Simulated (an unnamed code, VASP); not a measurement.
**ScB4 in VASP and in the unnamed code**

```xyz
10
Lattice="6.0681 0.0000 0.0000 -3.0341 5.2551 0.0000 0.0000 0.0000 4.2184" Properties=species:S:1:pos:R:3 pbc="T T T"
Sc    0.0000    3.5034    0.0000
Sc    3.0341    1.7517    0.0000
B     0.0000    4.4732    2.1092
B    -0.8398    3.0185    2.1092
B     0.8398    3.0185    2.1092
B     3.0341    0.7819    2.1092
B     3.8739    2.2366    2.1092
B     2.1942    2.2366    2.1092
B     0.0000    0.0000    0.8610
B     0.0000    0.0000    3.3574
```

Alike in both runs: functional PBE; k mesh 6 × 6 × 10; occupations gaussian, width 0.1 eV; no spin polarisation.

The unnamed code relaxed the structure, and its values are those at the end. VASP's run is a single point on that final structure, the one shown.

|  | VASP | unnamed code |
| --- | --- | --- |
| version | VASP 6.6.1 | unnamed code |
| potentials or method | VASP PAW PBE potentials, release 64 (Sc_sv, B) | scalar-relativistic, plane waves, PAW |
| plane-wave cutoff (eV) | 520 | 420 |
| valence electrons in the cell | 46 | 46 |

|  | VASP | unnamed code | unnamed code less VASP |
| --- | --- | --- | --- |
| gap on the k mesh at the Fermi level (eV) | none | none | - |
| pressure (GPa) | 0.1 | 0.0 | -0.14 |
| rms of the force components (eV/Å) | 0.011 | 0.000 | -0.0108 |

A gap of «none» marks a metal or a gap that the smearing closes. The functional is the same, so the differences come from potentials, cutoffs and numerics.

Run times:

|  | VASP | unnamed code |
| --- | --- | --- |
| wall time | not given | 92 s |
| run on | 1 core | 1 thread |
| processor | virtual AMD Turin | Intel Xeon at 2.5 GHz (Skylake/Cascade Lake) |
| launch command | `mpirun -np 1 vasp_std > vasp.out` | `dft run input.yaml --threads 1 --pin off --max-ram 2560MiB --backend cpu --events-out ev --progress --plain --runs-dir out` |

Each run was timed once on a shared host, so it is rough. The unnamed code's time covers its whole relaxation, of 4 steps. The unnamed code was a development build.
